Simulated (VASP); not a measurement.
A run of VASP 6.6.1:

Contents of INCAR:

```
  ALGO = Normal
  EDIFF = 1E-6
  ENCUT = 600
  GGA = PE
  GGA_COMPAT = False
  ISIF = 2
  ISMEAR = 0
  ISPIN = 2
  LASPH = True
  LCHARG = True
  LELF = True
  LMAXMIX = 4
  LORBIT = 11
  LREAL = False
  LVHAR = True
  LWAVE = False
  MAGMOM = 1 1 0 0
  NBANDS = 30
  NELM = 200
  PREC = Accurate
  SIGMA = 0.1
```

File KPOINTS:

```
k-points
0
Gamma
  6 6 4
```

POSCAR

```
TiCuCl2
1.0
    4.1378177886      0.0000000000      0.0000000000
   -2.0689088943      3.5834553212      0.0000000000
    0.0000000000      0.0000000000      5.4032896335
Ti Cu Cl
1 1 2
Direct
    0.0000000000      0.0000000000      0.0000000000
    0.0000000000      0.0000000000      0.5000000000
    0.6666666667      0.3333333333      0.1992163970
    0.3333333333      0.6666666667      0.8007836030
```

Potentials or basis: VASP PAW PBE potentials, release 64 (Ti_sv, Cu, Cl).

Launch:

```bash
$ cat potpaw_PBE.64/Ti_sv/POTCAR potpaw_PBE.64/Cu/POTCAR potpaw_PBE.64/Cl/POTCAR > POTCAR
$ mpirun -np 1 vasp_std > vasp.out
```

Hardware: 1 thread of AMD EPYC 9755 128-Core Processor, on a shared host.

How long does it take, and how much memory?

It took 4.3 min on 1 thread of AMD EPYC 9755 128-Core Processor, on a shared host, peak memory 0.31 GiB. Counts: scf iterations 18, k points 24.
